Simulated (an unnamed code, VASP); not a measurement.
# One calculation of ZnCd5Te6, two programs

```xyz
12
Lattice="4.6394 0.0000 0.0000 0.0000 4.6394 0.0000 0.0000 0.0000 19.5603" Properties=species:S:1:pos:R:3 pbc="T T T"
Zn    2.3197    2.3197    0.0000
Cd    0.0000    0.0000   16.4612
Cd    0.0000    0.0000    3.0990
Cd    2.3197    2.3197    6.4400
Cd    0.0000    0.0000    9.7801
Cd    2.3197    2.3197   13.1203
Te    2.3197    0.0000    1.4223
Te    0.0000    2.3197    4.7696
Te    2.3197    0.0000    8.1100
Te    0.0000    2.3197   11.4503
Te    2.3197    0.0000   14.7907
Te    0.0000    2.3197   18.1380
```

Alike in both runs: functional PBE; k mesh 4 × 4 × 1; occupations gaussian, width 0.1 eV; no spin polarisation.

The unnamed code relaxed the structure, and its values are those at the end. VASP's run is a single point on that final structure, the one shown.

|  | VASP | unnamed code |
| --- | --- | --- |
| version | VASP 6.6.1 | unnamed code |
| potentials or method | VASP PAW PBE potentials, release 64 (Zn, Cd, Te) | scalar-relativistic, plane waves, PAW |
| plane-wave cutoff (eV) | 500 | 420 |
| valence electrons in the cell | 108 | 208 |

The unnamed code gave:

* gap on the k mesh at the Fermi level (eV): 0.62
* least direct gap on the mesh (eV): 0.62
* pressure (GPa): 0.0
* rms of the force components (eV/Å): 0.003

**Question.** Estimate VASP's values.

**Answer.** gap on the k mesh at the Fermi level (eV): 0.62; least direct gap on the mesh (eV): 0.62; pressure (GPa): 0.1; rms of the force components (eV/Å): 0.002.

VASP's potentials hold 108 valence electrons a cell and the unnamed code's 208, so a difference there can come from the potentials and not from the codes.

Spin-orbit coupling is off throughout.

Time and hardware:

|  | unnamed code | VASP |
| --- | --- | --- |
| wall time | 76 s | not given |
| run on | 1 thread | 1 core |
| processor | Intel Xeon 6975P-C (Granite Rapids) | virtual AMD Turin |
| launch command | `dft run input.yaml --threads 1 --pin off --max-ram 2560MiB --backend cpu --events-out ev --progress --plain --runs-dir out` | `mpirun -np 1 vasp_std > vasp.out` |

Each time is that of a single run on a shared host, so it is rough. The unnamed code's time covers its whole relaxation, of 6 steps. The unnamed code was a development build. These times show the scale of the cost.
